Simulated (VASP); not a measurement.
Fe: single point with HSE06

Fe:

```
CELL_PARAMETERS angstrom
2.42140 0.00000 0.00000
0.00000 2.42140 0.00000
0.00000 0.00000 3.68116
ATOMIC_POSITIONS crystal
Fe 0.00000 0.00000 0.00000
Fe 0.50000 0.50000 0.50000
```

- Program: VASP 6.6.1
- Task: single point
- Functional: HSE06
- Potentials or basis: VASP PAW PBE potentials, release 64 (Fe)
- Cutoff: 520 eV
- k mesh: 7 × 7 × 5
- Occupations: fermi-dirac, width 0.1 eV
- Spin: collinear spin, antiferromagnetic start
- Starting moments: [1.537, -1.537] μB
- Dipole correction: no
- Grid for exact exchange (PRECFOCK): Normal
- Further INCAR settings: ALGO = Normal; EDIFF = 1e-07; NBANDS = 19
- Share of exact exchange: 0.25
- Screening parameter: 0.2079 1/Å

```yaml
Pressure: 33.1 GPa
Band_gap_on_the_k_mesh: zero (filled and empty bands overlap)
Net_moment: 0.00 μB per cell
Site_moments: Fe +2.90, -2.90 μB
Valence_electrons_inside_the_program's_atomic_spheres: Fe 7.42
```

Stress tensor (GPa, compression positive):
```
29.47  0.00  0.00
 0.00 29.47  0.00
 0.00  0.00 40.48
```

Levels at points of the mesh, in eV from the Fermi level:
Spin up:
| k point | band 6 | band 7 | band 8 | band 9 | band 10 | band 11 |
| --- | --- | --- | --- | --- | --- | --- |
| (0.00, 0.00, 0.00) | -3.63 | -3.23 | -0.25 | 0.84 | 2.37 | 2.37 |
Spin down:
```
           k point  band 5  band 6  band 7  band 8  band 9  band 10  band 11  band 12
(0.00, 0.00, 0.00)   -4.62   -3.63   -3.23   -0.25    0.84     2.37     2.37     4.16
```

Run time: 120 min on 2 MPI ranks on Intel(R) Xeon(R) Platinum 8488C (Sapphire Rapids), with other jobs on the host, peak memory 0.25 GiB a rank.

Caveat: the k points lie up to 0.37 Å⁻¹ apart, too coarse for converged energies and pressures of a metal; the antiferromagnetic order is the one typed at the start, and another may lie lower; the PAW data sets were made with another functional, which shifts forces and pressure a little.
